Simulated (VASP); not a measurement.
Here is a VASP 6.6.1 calculation.

File INCAR:

```
SYSTEM = Ta
PREC     = Accurate       ! precision mode
ENCUT    = 400            ! plane-wave cutoff, eV
EDIFF    = 1E-6           ! SCF threshold, eV
ISMEAR   = 0              ! smearing method
SIGMA    = 0.1            ! smearing width, eV
LREAL    = .False.        ! projectors in reciprocal space
LASPH    = .True.         ! aspherical terms in the spheres
NELM     = 120            ! most SCF steps
ALGO     = Normal         ! electronic algorithm
ISIF     = 2              ! what is computed and relaxed
LWAVE    = .False.        ! write WAVECAR
LCHARG   = .False.        ! write CHGCAR
LDIPOL   = .True.       
IDIPOL   = 3            
DIPOL    = 0.5 0.5 0.497
GGA      = PE             ! functional
NBANDS   = 30             ! bands
GGA_COMPAT= .False.      
NELMDL   = -8
```

Contents of KPOINTS:

```
Automatic mesh
0
Gamma
  14 14 1
  0 0 0
```

POSCAR

```
Ta
1.0
    3.3189671338      0.0000000000      0.0000000000
    0.0000000000      3.3189671338      0.0000000000
    0.0000000000      0.0000000000     18.9784507007
Ta
4
Direct
    0.5000000000      0.5000000000      0.3688393805
    0.0000000000      0.0000000000      0.4562797935
    0.5000000000      0.5000000000      0.5430437207
    0.0000000000      0.0000000000      0.6217396861
```

Potentials or basis: VASP PAW PBE potentials, release 64 (Ta_pv).

The run is started by

```sh
$ cat potpaw_PBE.64/Ta_pv/POTCAR > POTCAR
$ mpirun -np 1 vasp_std > vasp.out
```

Task: Estimate the band gap on the k mesh.

Result: Zero (bands 22 and 23 overlap by 0.54 eV).

Task: Predict the largest force.

Result: 0.858 eV/Å.

Forces in eV/Å, atoms in the order of the input:
```
Ta   0.000  0.000  0.808
Ta   0.000  0.000 -0.858
Ta   0.000  0.000 -0.009
Ta   0.000  0.000  0.059
```

Caveat: spin-orbit coupling is left out, which moves the levels of the heavy elements.

Run time: the PBE single point behind this (4 atoms in its input) needed 8.5 min of wall time on one MPI rank of AMD EPYC 7R43 (Zen 3). The host was shared with other jobs.
